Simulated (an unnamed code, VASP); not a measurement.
**ZrO2 in VASP and in the unnamed code**

```
Zr O
1.0
     0.00000    2.53211    2.53211
     2.53211    0.00000    2.53211
     2.53211    2.53211    0.00000
Zr O
1 2
Direct
  0.99652 0.00348 0.00348
  0.24001 0.22018 0.25999
  0.77982 0.75999 0.72018
```

Change from the starting cell: mode 4 frozen in at -0.050 Å and mode 9 at -0.101 Å (largest displacements).

Alike in both runs: task single point; functional PBEsol; k mesh 8 × 8 × 8; occupations gaussian, width 0.05 eV; no spin polarisation.

```csv
,VASP,unnamed code
version,VASP 6.6.1,unnamed code
potentials or method,"VASP PAW PBE potentials, release 64 (Zr_sv, O), cutoff 600 eV","scalar-relativistic, plane waves, PAW"
valence electrons in the cell,24,24
```

```csv
,VASP,unnamed code,unnamed code less VASP
gap on the k mesh at the Fermi level (eV),3.19,3.20,+0.009
least direct gap on the mesh (eV),3.53,3.53,+0.005
pressure (GPa),3.0,2.8,-0.25
"traceless stress, the component that is largest in VASP (GPa)",7.59,7.39,-0.205
rms of the force components (eV/Å),0.967,0.960,-0.0076
```

VASP's potentials were made for PBE, not for PBEsol, and the unnamed code warns of the same on its side. Atom by atom the forces differ by 0.010 eV/Å (rms over components).

Run times:

- unnamed code: 16 s of wall time on 1 thread of an Arm Neoverse N1, started by `dft run input.yaml --threads 1 --pin off --max-ram 2048MiB --backend cpu --events-out ev --progress --plain --runs-dir out`.

Each time is that of a single run on a host shared with other jobs, which can slow it. A time includes anything else that the run computed. The unnamed code was a development build. These times show the scale of the cost.
